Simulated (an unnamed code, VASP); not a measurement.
**One calculation of GaN, two programs**

Contents of INCAR:

```
PREC = Accurate ; ENCUT = 600
EDIFF = 1E-7 ; ISMEAR = 0
SIGMA = 0.02 ; LREAL = False
LASPH = True ; NELM = 120
ALGO = Normal ; ISIF = 3
LWAVE = False ; LCHARG = False
GGA = PE ; IVDW = 12
IBRION = 2 ; NSW = 100
EDIFFG = -0.002 ; GGA_COMPAT = False
NELMIN = 4
```

KPOINTS

```
regular mesh
0
Gamma
  12 12 6
```

Contents of POSCAR:

```
GaN
1.0
    3.1889304000      0.0000000000      0.0000000000
   -1.5944652000      2.7616947400      0.0000000000
    0.0000000000      0.0000000000      5.1923572500
Ga N
2 2
Direct
    0.6666666700      0.3333333300      0.4990837100
    0.3333333300      0.6666666700      0.9990837100
    0.6666666700      0.3333333300      0.8759162900
    0.3333333300      0.6666666700      0.3759162900
```

Input for the unnamed code:

```yaml
crystal:
  lattice:
    - [3.1889304, 0.0, 0.0]
    - [-1.5944652, 2.76169474, 0.0]
    - [0.0, 0.0, 5.19235725]
  atoms:
    - { symbol: Ga, position: [0.66666667, 0.33333333, 0.49908371] }
    - { symbol: Ga, position: [0.33333333, 0.66666667, 0.99908371] }
    - { symbol: "N", position: [0.66666667, 0.33333333, 0.87591629] }
    - { symbol: "N", position: [0.33333333, 0.66666667, 0.37591629] }
basis:
  ecutwfc: 420
kpoints:
  mp_grid: { grid: [12, 12, 6] }
hamiltonian:
  xc: pbe
  dispersion: d3bj
scf:
  occupations: { method: gaussian, width: 0.02 }
output:
  forces: true
  stress: true
  eigenvalues: true
  write_density: true
  write_potential: true
  elf: true
  volumetric_format: npy
relax:
  adjacent_minimum: "off"
  f_tol: 0.002
  max_steps: 80
  cell: { stress_tol: 0.02 }
```

Alike in both runs: task relaxation of cell and atoms; functional PBE; dispersion D3(BJ); k mesh 12 × 12 × 6; occupations gaussian, width 0.02 eV; no spin polarisation.

|  | VASP | unnamed code |
| --- | --- | --- |
| version | VASP 6.6.1 | unnamed code |
| potentials or method | VASP PAW PBE potentials, release 64 (Ga_d, N) | scalar-relativistic, plane waves, PAW |
| plane-wave cutoff (eV) | 600 | 420 |
| valence electrons in the cell | 36 | 36 |

The unnamed code gave:

```
gap on the k mesh at the Fermi level, each at its own relaxed structure (eV)  : 1.84
relaxed volume (Å³/atom)                                                      : 11.52
relaxed length of the cell vector where the two differ most in proportion (Å) : 3.197
```

Task: Which values does VASP return?

Result: gap on the k mesh at the Fermi level, each at its own relaxed structure (eV): 1.85; relaxed volume (Å³/atom): 11.52; relaxed length of the cell vector where the two differ most in proportion (Å): 3.196.

How long it took:

|  | unnamed code | VASP |
| --- | --- | --- |
| wall time | 20 s | not given |
| run on | 2 threads | 1 core |
| processor | Intel Xeon 6975P-C (Granite Rapids) | Intel Xeon 8259CL |
| launch command | `dft run input.yaml --threads 2 --pin off --max-ram 5120MiB --backend cpu --events-out ev --progress --plain --runs-dir out` | `mpirun -np 1 vasp_std > vasp.out` |

Each run was timed once on a shared host, so it is rough. The unnamed code's time covers its whole relaxation, of 7 steps. The unnamed code was a development build. These times show the scale of the cost.
